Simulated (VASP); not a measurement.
## W: single point with PBE

W:

```
CELL_PARAMETERS angstrom
-1.59186 1.59186 1.59186
1.59186 -1.59186 1.59186
1.59186 1.59186 -1.59186
ATOMIC_POSITIONS crystal
W 0.00000 0.00000 0.00000
```

```yaml
Program: VASP 6.6.1
Task: single point
Functional: PBE
Potentials_or_basis: VASP PAW PBE potentials, release 64 (W_sv)
Cutoff: 500 eV
k_mesh: 18 × 18 × 18
Occupations: gaussian, width 0.1 eV
Spin: no spin polarisation
Dipole_correction: no
Further_INCAR_settings: ALGO = Normal; EDIFF = 1e-06; NBANDS = 13
```

```json
{
  "Pressure": "0.4 GPa",
  "Band gap on the k mesh": "zero (bands 7 and 8 overlap by 6.24 eV)"
}
```

Levels at points of the mesh, in eV from the Fermi level:
| k point | band 3 | band 4 | band 5 | band 6 | band 7 | band 8 | band 9 | band 10 | band 11 | band 12 |
| --- | --- | --- | --- | --- | --- | --- | --- | --- | --- | --- |
| (0.00, 0.00, 0.00) | -37.79 | -37.79 | -9.54 | -1.20 | -1.20 | -1.20 | 2.22 | 2.22 | 14.48 | 14.48 |
| (0.50, 0.00, 0.00) | -38.19 | -37.79 | -6.16 | -3.48 | 0.62 | 2.11 | 3.06 | 6.00 | 10.80 | 11.44 |
| (0.50, 0.50, 0.50) | -38.64 | -38.64 | -5.69 | -5.69 | 5.04 | 5.04 | 5.04 | 8.11 | 8.11 | 8.11 |

It took 21 s on 1 thread of Intel(R) Xeon(R) Processor (Emerald Rapids), with other jobs on the host, peak memory 0.15 GiB.

Caveat: spin-orbit coupling is left out, which moves the levels of the heavy elements.
